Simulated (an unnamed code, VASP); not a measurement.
**Two plane-wave programs on CsCl**

```
Cs Cl
1.0
     0.00000    3.52797    3.52797
     3.52797    0.00000    3.52797
     3.52797    3.52797    0.00000
Cs Cl
1 1
Direct
  0.00000 0.00000 0.00000
  0.50000 0.50000 0.50000
```

Alike in both runs: task single point; functional PBE; k mesh 6 × 6 × 6; occupations gaussian, width 0.02 eV; no spin polarisation.

```csv
,VASP,unnamed code
version,VASP 6.6.1,unnamed code
potentials or method,"VASP PAW PBE potentials, release 64 (Cs_sv, Cl), cutoff 500 eV","scalar-relativistic, plane waves, PAW"
valence electrons in the cell,16,16
```

|  | VASP | unnamed code | unnamed code less VASP |
| --- | --- | --- | --- |
| gap on the k mesh at the Fermi level (eV) | 4.86 | 4.86 | +0.009 |
| least direct gap on the mesh (eV) | 4.87 | 4.88 | +0.012 |
| pressure (GPa) | 0.1 | 0.1 | 0.00 |

With one functional, cell and mesh, what is left measures potentials, basis and numerics.

Neither program's run includes spin-orbit coupling.

How long it took:

- unnamed code: 0.77 s of wall time on 1 thread (processor not recorded), started by `dft run input.yaml --threads 1 --pin off --max-ram 1331MiB --backend cpu --events-out ev --progress --plain --runs-dir out`.

Each time is that of a single run on a shared host, so it is rough. A time includes anything else that the run computed. The unnamed code was a development build. These times show the scale of the cost.
